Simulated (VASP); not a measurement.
# RaSe in VASP: further runs

Runs on RaSe. Level: PBE. Tasks: single point, relaxation of shape and atoms at fixed volume.

Everything below comes from runs of VASP 6.6.1. Logs are shortened: lines on timing, memory, paths and dates and some standing lists are left out, and cuts for length are marked.

## (1) The cell of the first run

The cell holds a slab with vacuum, 4 atoms: a = 5.479 Å, b = 5.479 Å, c = 17.614 Å, α = 90.00°, β = 90.00°, γ = 120.00°.

## (2) Single point, PBE

File INCAR:

```
ALGO = Normal ; EDIFF = 1E-7
ENCUT = 520 ; GGA = PE
ISIF = 2 ; ISMEAR = 0
LASPH = True ; LCHARG = False
LREAL = False ; LWAVE = False
NBANDS = 24 ; NELM = 100
PREC = Accurate ; SIGMA = 0.05
```

File KPOINTS:

```
k-points
0
Gamma
  6 6 2
```

File POSCAR:

```
RaSe
1.0
    5.4786118002      0.0000000000      0.0000000000
   -2.7393059001      4.7446169965      0.0000000000
    0.0000000000      0.0000000000     17.6139982726
Ra Se
2 2
Direct
    0.3333333333      0.6666666667      0.2500000000
    0.6666666667      0.3333333333      0.7500000000
    0.3333333333      0.6666666667      0.7500000000
    0.6666666667      0.3333333333      0.2500000000
```

Potentials or basis: VASP PAW PBE potentials, release 64 (Ra_sv, Se).

Command:

```sh
cat potpaw_PBE.64/Ra_sv/POTCAR potpaw_PBE.64/Se/POTCAR > POTCAR
mpirun -np 1 vasp_std > vasp.out
```

OUTCAR:

```text
EDIFF = 1E-7
   ENCUT = 520
   GGA = PE
   ISIF = 2
   ISMEAR = 0
   LASPH = True
   LREAL = False
   NELM = 100
   PREC = Accurate

 ion  position               nearest neighbor table
   1  0.333  0.667  0.250-   4 3.16   4 3.16   4 3.16
   2  0.667  0.333  0.750-   3 3.16   3 3.16   3 3.16
   3  0.333  0.667  0.750-   2 3.16   2 3.16   2 3.16
   4  0.667  0.333  0.250-   1 3.16   1 3.16   1 3.16

  LATTYP: Found a hexagonal cell.
 ALAT       =     5.4786118002
 C/A-ratio  =     3.2150477009

  Lattice vectors:

 A1 = (   5.4786118002,   0.0000000000,   0.0000000000)
 A2 = (  -2.7393059001,   4.7446169965,   0.0000000000)
 A3 = (   0.0000000000,   0.0000000000,  17.6139982726)

Analysis of symmetry for initial positions (statically):
=====================================================================
 Subroutine PRICEL returns:
 Original cell was already a primitive cell.

 Routine SETGRP: Setting up the symmetry group for a
 hexagonal supercell.

 Subroutine GETGRP returns: Found 24 space group operations
 (whereof 12 operations were pure point group operations)
 out of a pool of 24 trial point group operations.

The static configuration has the point symmetry D_3d.
 The point group associated with its full space group is D_6h.

Analysis of symmetry for dynamics (positions and initial velocities):
=====================================================================
 Subroutine PRICEL returns:
 Original cell was already a primitive cell.

 Routine SETGRP: Setting up the symmetry group for a
 hexagonal supercell.

 Subroutine GETGRP returns: Found 24 space group operations
 (whereof 12 operations were pure point group operations)
 out of a pool of 24 trial point group operations.

The dynamic configuration has the point symmetry D_3d.
 The point group associated with its full space group is D_6h.

 Subroutine INISYM returns: Found 24 space group operations
 (whereof 12 operations are pure point group operations),
 and found     1 'primitive' translations

----------------------------------------------------------------------------------------

                                     Primitive cell

  volume of cell :     457.8568

  direct lattice vectors                    reciprocal lattice vectors
     5.478611800  0.000000000  0.000000000     0.182527990  0.105382584  0.000000000
    -2.739305900  4.744616996  0.000000000     0.000000000  0.210765168  0.000000000
     0.000000000  0.000000000 17.613998273     0.000000000  0.000000000  0.056773027

  length of vectors
     5.478611800  5.478611800 17.613998273     0.210765168  0.210765168  0.056773027

  position of ions in fractional coordinates (direct lattice)
     0.333333333  0.666666667  0.250000000
     0.666666667  0.333333333  0.750000000
     0.333333333  0.666666667  0.750000000
     0.666666667  0.333333333  0.250000000

  ion indices of the primitive-cell ions
   primitive index   ion index
                 1           1
                 2           2
                 3           3
                 4           4

----------------------------------------------------------------------------------------

 KPOINTS: k-points

Automatic generation of k-mesh.
 Grid dimensions read from file:
 generate k-points for:    6    6    2

 Generating k-lattice:

  Cartesian coordinates                     Fractional coordinates (reciprocal lattice)
     0.030421332  0.017563764  0.000000000     0.166666667  0.000000000  0.000000000
     0.000000000  0.035127528  0.000000000     0.000000000  0.166666667  0.000000000
     0.000000000  0.000000000  0.028386514     0.000000000  0.000000000  0.500000000

  Length of vectors
     0.035127528  0.035127528  0.028386514

  Shift w.r.t. Gamma in fractional coordinates (k-lattice)
     0.000000000  0.000000000  0.000000000

 Subroutine IBZKPT returns following result:
 ===========================================

 Found     14 irreducible k-points:

 Following reciprocal coordinates:
            Coordinates               Weight
  0.000000  0.000000  0.000000      1.000000
  0.166667  0.000000  0.000000      6.000000
  0.333333 -0.000000  0.000000      6.000000
  0.500000 -0.000000  0.000000      3.000000
  0.166667  0.166667  0.000000      6.000000
  0.333333  0.166667  0.000000     12.000000
  0.333333  0.333333  0.000000      2.000000
  0.000000  0.000000  0.500000      1.000000
  0.166667  0.000000  0.500000      6.000000
  0.333333 -0.000000  0.500000      6.000000
  0.500000 -0.000000  0.500000      3.000000
  0.166667  0.166667  0.500000      6.000000
  0.333333  0.166667  0.500000     12.000000
  0.333333  0.333333  0.500000      2.000000
   k-points           NKPTS =     14   k-points in BZ     NKDIM =     14   number of bands    NBANDS=     24
   number of dos      NEDOS =    301   number of ions     NIONS =      4
   total plane-waves  NPLWV = 246960
   dimension x,y,z NGX =    42 NGY =   42 NGZ =  140
   dimension x,y,z NGXF=    84 NGYF=   84 NGZF=  280
   ions per type =               2   2
   NGX,Y,Z   is equivalent  to a cutoff of  12.74, 12.74, 13.21 a.u.
   NGXF,Y,Z  is equivalent  to a cutoff of  25.49, 25.49, 26.43 a.u.
 SYSTEM =  unknown system
   PREC   = accura    normal or accurate (medium, high low for compatibility)
   ISTART =      0    job   : 0-new  1-cont  2-samecut
   ICHARG =      2    charge: 1-file 2-atom 10-const
   ISPIN  =      1    spin polarized calculation?
   LNONCOLLINEAR =      F non collinear calculations
   LSORBIT =      F    spin-orbit coupling
   LASPH  =      T    aspherical Exc in radial PAW
   ENCUT  =  520.0 eV  38.22 Ry    6.18 a.u.  10.19 10.19 32.75*2*pi/ulx,y,z
   NELM   =    100;   NELMIN=  2; NELMDL= -5     # of ELM steps
   EDIFF  = 0.1E-06   stopping-criterion for ELM
   LREAL  =      F    real-space projection
   EDIFFG = 0.1E-05   stopping-criterion for IOM
   NSW    =      0    number of steps for IOM
   IBRION =     -1    ionic relax: 0-MD 1-quasi-New 2-CG
   NFREE  =      0    steps in history (QN), initial steepest desc. (CG)
   ISIF   =      2    stress and relaxation
   ISYM   =      2    0-nonsym 1-usesym 2-fastsym
   POTIM  = 0.5000    time-step for ionic-motion
   TEBEG  =    0.0;   TEEND  =   0.0 temperature during run
   PSTRESS=    0.0 pullay stress
   NELECT =      32.0000    total number of electrons
   NUPDOWN=      -1.0000    fix difference up-down
   EMIN   =  10.00;   EMAX   =-10.00  energy-range for DOS
   EFERMI =   0.00;   METHOD = LEGACY
   ISMEAR =     0;   SIGMA  =   0.05  broadening in eV -4-tet -1-fermi 0-gaus
   EFERMI_NEDOS =   21; number of points for ismear=-14 and -15
   IALGO  =     38    algorithm
   IMIX   =      4    mixing-type and parameters
     AMIX     =   0.40;   BMIX     =  1.00
     AMIX_MAG =   1.60;   BMIX_MAG =  1.00
  volume/ion in A,a.u.               =     114.46       772.44
  Fermi-wavevector in a.u.,A,eV,Ry     =   0.674344  1.274326  6.187114  0.454740
  Thomas-Fermi vector in A             =   1.751034
   LORBIT       =      0    0 simple, 1 ext, 2 COOP (PROOUT), +10 PAW based schemes
   GGA     = PE    functional components
   LHFCALC =     F    Hartree Fock is set to
   AEXX    =    0.0000 exact exchange contribution
   IVDW    =     0    specifies the selected vdW correction
   LEPSILON=     F    determine dielectric tensor
   LRPA    =     F    only Hartree local field effects (RPA)
 non-spin polarized calculation
 Gauss-broadening in eV      SIGMA  =   0.05
  energy-cutoff  :      520.00
  volume of cell :      457.86
 maximum number of plane-waves:     12378
 NGX is ok and might be reduce to    42
   NGX = 21   NGY = 21   NGZ = 65

 number of electron      31.9999997 magnetization

 Free energy of the ion-electron system (eV)
  ---------------------------------------------------
  ext. energy  EPLUGINS =         0.00000000
  ---------------------------------------------------
  free energy    TOTEN  =       -15.04665523 eV

  energy without entropy =      -15.04665523  energy(sigma->0) =      -15.04665523

 E-fermi :  -1.5570     XC(G=0):  -4.0998

 val. band max:       -1.8255053209   @ k =   0.3333   0.3333   0.0000
 cond. band min:      -0.0339834561   @ k =   0.0000   0.0000   0.0000
 fundamental gap:      1.7915218648
 Fermi energy:        -1.5570355132

 k-point     1 :       0.0000    0.0000    0.0000
  band No.  band energies     occupation
      1     -30.9712      2.00000
      2     -30.9712      2.00000
      3     -12.9292      2.00000
      4     -12.9292      2.00000
      5     -12.6716      2.00000
      6     -12.6716      2.00000
[... 16 lines left out ...]
     23       2.8835      0.00000
     24       2.8954      0.00000

 k-point     2 :       0.1667    0.0000    0.0000
  band No.  band energies     occupation
      1     -30.9706      2.00000
      2     -30.9705      2.00000
      3     -13.0490      2.00000
      4     -13.0490      2.00000
      5     -12.9256      2.00000
      6     -12.9255      2.00000
[... 16 lines left out ...]
     23       2.7336      0.00000
     24       2.7555      0.00000

 k-point     3 :       0.3333   -0.0000    0.0000
  band No.  band energies     occupation
      1     -30.9693      2.00000
      2     -30.9692      2.00000
      3     -13.4031      2.00000
      4     -13.4031      2.00000
      5     -12.9183      2.00000
      6     -12.9183      2.00000
[... 16 lines left out ...]
     23       2.4972      0.00000
     24       2.5281      0.00000

 k-point     4 :       0.5000   -0.0000    0.0000
  band No.  band energies     occupation
      1     -30.9686      2.00000
      2     -30.9686      2.00000
      3     -13.5300      2.00000
      4     -13.5300      2.00000
      5     -12.9146      2.00000
      6     -12.9146      2.00000
[... 16 lines left out ...]
     23       2.3983      0.00000
     24       2.4322      0.00000

 k-point     5 :       0.1667    0.1667    0.0000
  band No.  band energies     occupation
      1     -30.9696      2.00000
      2     -30.9696      2.00000
      3     -13.3264      2.00000
      4     -13.3264      2.00000
      5     -12.9201      2.00000
      6     -12.9201      2.00000
[... 16 lines left out ...]
     23       2.6601      0.00000
     24       3.0188      0.00000

 k-point     6 :       0.3333    0.1667    0.0000
  band No.  band energies     occupation
      1     -30.9686      2.00000
      2     -30.9686      2.00000
      3     -13.5199      2.00000
      4     -13.5199      2.00000
      5     -12.9146      2.00000
      6     -12.9146      2.00000
[... 16 lines left out ...]
     23       2.6507      0.00000
     24       2.9982      0.00000

 k-point     7 :       0.3333    0.3333    0.0000
  band No.  band energies     occupation
      1     -30.9683      2.00000
      2     -30.9683      2.00000
      3     -13.5667      2.00000
      4     -13.5667      2.00000
      5     -12.9128      2.00000
      6     -12.9128      2.00000
[... 16 lines left out ...]
     23       3.0943      0.00000
     24       3.0943      0.00000

 k-point     8 :       0.0000    0.0000    0.5000
  band No.  band energies     occupation
      1     -30.9712      2.00000
      2     -30.9712      2.00000
      3     -12.9292      2.00000
      4     -12.9292      2.00000
      5     -12.6716      2.00000
      6     -12.6716      2.00000
[... 16 lines left out ...]
     23       2.8891      0.00000
     24       2.8891      0.00000

 k-point     9 :       0.1667    0.0000    0.5000
  band No.  band energies     occupation
      1     -30.9705      2.00000
      2     -30.9705      2.00000
      3     -13.0490      2.00000
      4     -13.0490      2.00000
      5     -12.9256      2.00000
      6     -12.9256      2.00000
[... 16 lines left out ...]
     23       2.7444      0.00000
     24       2.7444      0.00000

 k-point    10 :       0.3333   -0.0000    0.5000
  band No.  band energies     occupation
      1     -30.9692      2.00000
      2     -30.9692      2.00000
      3     -13.4031      2.00000
      4     -13.4031      2.00000
      5     -12.9183      2.00000
      6     -12.9183      2.00000
[... 16 lines left out ...]
     23       2.5124      0.00000
     24       2.5124      0.00000

 k-point    11 :       0.5000   -0.0000    0.5000
  band No.  band energies     occupation
      1     -30.9686      2.00000
      2     -30.9686      2.00000
      3     -13.5300      2.00000
      4     -13.5300      2.00000
      5     -12.9146      2.00000
      6     -12.9146      2.00000
[... 16 lines left out ...]
     23       2.4150      0.00000
     24       2.4150      0.00000

 k-point    12 :       0.1667    0.1667    0.5000
  band No.  band energies     occupation
      1     -30.9696      2.00000
      2     -30.9696      2.00000
      3     -13.3264      2.00000
      4     -13.3264      2.00000
      5     -12.9201      2.00000
      6     -12.9201      2.00000
[... 16 lines left out ...]
     23       2.6653      0.00000
     24       2.6653      0.00000

 k-point    13 :       0.3333    0.1667    0.5000
  band No.  band energies     occupation
      1     -30.9686      2.00000
      2     -30.9686      2.00000
      3     -13.5199      2.00000
      4     -13.5199      2.00000
      5     -12.9146      2.00000
      6     -12.9146      2.00000
[... 16 lines left out ...]
     23       2.7965      0.00000
     24       2.7965      0.00000

 k-point    14 :       0.3333    0.3333    0.5000
  band No.  band energies     occupation
      1     -30.9683      2.00000
      2     -30.9683      2.00000
      3     -13.5667      2.00000
      4     -13.5667      2.00000
      5     -12.9128      2.00000
      6     -12.9128      2.00000
[... 16 lines left out ...]
     23       2.9245      0.00000
     24       2.9245      0.00000

------------------------ aborting loop because EDIFF is reached ----------------------------------------

  FORCE on cell =-STRESS in cart. coord.  units (eV):
  Direction    XX          YY          ZZ          XY          YZ          ZX
  --------------------------------------------------------------------------------------
  -------------------------------------------------------------------------------------
  Total        0.1418900      0.1418900     -0.0477625      0.0000000     -0.0000000     -0.0000000
  in kB        0.4965154      0.4965154     -0.1671352      0.0000000     -0.0000000     -0.0000000
  external PRESSURE =       0.2752986 kB  Pullay stress =       0.0000000 kB

 VOLUME and BASIS-vectors are now :
 -----------------------------------------------------------------------------
  energy-cutoff  :      520.00
  volume of cell :      457.86
      direct lattice vectors                 reciprocal lattice vectors
     5.478611800  0.000000000  0.000000000     0.182527990  0.105382584  0.000000000
    -2.739305900  4.744616996  0.000000000     0.000000000  0.210765168  0.000000000
     0.000000000  0.000000000 17.613998273     0.000000000  0.000000000  0.056773027

 POSITION                                       TOTAL-FORCE (eV/Angst)
 -----------------------------------------------------------------------------------
     -0.00000      3.16308      4.40350         0.000000     -0.000000      0.000000
      2.73931      1.58154     13.21050        -0.000000     -0.000000      0.000000
     -0.00000      3.16308     13.21050        -0.000000      0.000000      0.000000
      2.73931      1.58154      4.40350         0.000000     -0.000000      0.000000
 -----------------------------------------------------------------------------------
    total drift:                                0.000000     -0.000000      0.000000

  FREE ENERGIE OF THE ION-ELECTRON SYSTEM (eV)
  ---------------------------------------------------
  free  energy   TOTEN  =       -15.0466552310 eV

  energy  without entropy=      -15.0466552310  energy(sigma->0) =      -15.04665523
```

It took 3.7 min on 1 thread of Intel Xeon 6975P-C (Granite Rapids), shared host; peak memory 0.63 GiB.

What came out:

* Free energy: -15.0467 eV
* Band gap on the k mesh: 1.79 eV (least direct gap 2.05 eV)

Levels at points of the mesh, in eV from the valence-band top:
| k point | band 14 | band 15 | band 16 | band 17 | band 18 | band 19 |
| --- | --- | --- | --- | --- | --- | --- |
| (0.00, 0.00, 0.00) | -0.82 | -0.28 | -0.26 | 1.79 | 2.12 | 3.26 |
| (0.50, 0.00, 0.00) | -0.45 | -0.16 | -0.15 | 3.16 | 3.32 | 3.65 |
| (0.00, 0.00, 0.50) | -0.82 | -0.27 | -0.27 | 1.93 | 1.93 | 3.60 |
| (0.50, 0.00, 0.50) | -0.45 | -0.15 | -0.15 | 3.24 | 3.24 | 3.64 |

Caveat: there is no dipole correction, which matters where the two faces differ; spin-orbit coupling is left out, which moves the levels of the heavy elements.

## (3) Relaxation of shape and atoms at fixed volume, PBE

File INCAR:

```
ALGO = Normal
EDIFF = 1E-6
EDIFFG = -0.01
ENCUT = 600
GGA = PE
IBRION = 2
ISIF = 4
ISMEAR = 0
LASPH = T
LCHARG = F
LREAL = F
LWAVE = F
NELM = 100
NSW = 60
PREC = Accurate
SIGMA = 0.05
```

KPOINTS is that of step 2.

POSCAR is that of step 2.

Potentials or basis: VASP PAW PBE potentials, release 64 (Ra_sv, Se).

Command:

```sh
cat potpaw_PBE.64/Ra_sv/POTCAR potpaw_PBE.64/Se/POTCAR > POTCAR
mpirun -np 1 vasp_std > vasp.out
```

It took 5.1 min on 1 thread of Intel Xeon 6975P-C (Granite Rapids), shared host; peak memory 0.79 GiB.

Results (log left out):

```
Free energy               : -15.0458 eV
Energy gained by relaxing : 0.1 meV/atom
Ionic steps               : 2
Band gap on the k mesh    : 1.79 eV (least direct gap 2.04 eV)
```

Step by step:
| step | energy change (eV) | largest force (eV/Å) | pressure (GPa) | volume (Å³) |
| --- | --- | --- | --- | --- |
| 1 | 0.0000 | 0.0000 | 0.04 | 457.86 |
| 2 | -0.0002 | 0.0000 | 0.06 | 457.86 |

Final structure:
```
CELL_PARAMETERS angstrom
5.48421 0.00000 0.00000
-2.74210 4.74946 0.00000
0.00000 0.00000 17.57808
ATOMIC_POSITIONS crystal
Ra 0.33333 0.66667 0.25000
Ra 0.66667 0.33333 0.75000
Se 0.33333 0.66667 0.75000
Se 0.66667 0.33333 0.25000
```

Levels at points of the mesh, in eV from the valence-band top:
| k point | band 13 | band 14 | band 15 | band 16 | band 17 | band 18 | band 19 | band 20 |
| --- | --- | --- | --- | --- | --- | --- | --- | --- |
| (0.00, 0.00, 0.00) | -0.82 | -0.82 | -0.27 | -0.25 | 1.79 | 2.12 | 3.27 | 3.80 |
| (0.50, 0.00, 0.00) | -0.44 | -0.44 | -0.15 | -0.15 | 3.16 | 3.32 | 3.65 | 3.70 |
| (0.00, 0.00, 0.50) | -0.82 | -0.82 | -0.26 | -0.26 | 1.93 | 1.93 | 3.60 | 3.60 |
| (0.50, 0.00, 0.50) | -0.44 | -0.44 | -0.15 | -0.15 | 3.24 | 3.24 | 3.64 | 3.64 |

Caveat: there is no dipole correction, which matters where the two faces differ; the relaxation moved the vacuum too, so the length across it says nothing of the material; spin-orbit coupling is left out, which moves the levels of the heavy elements.
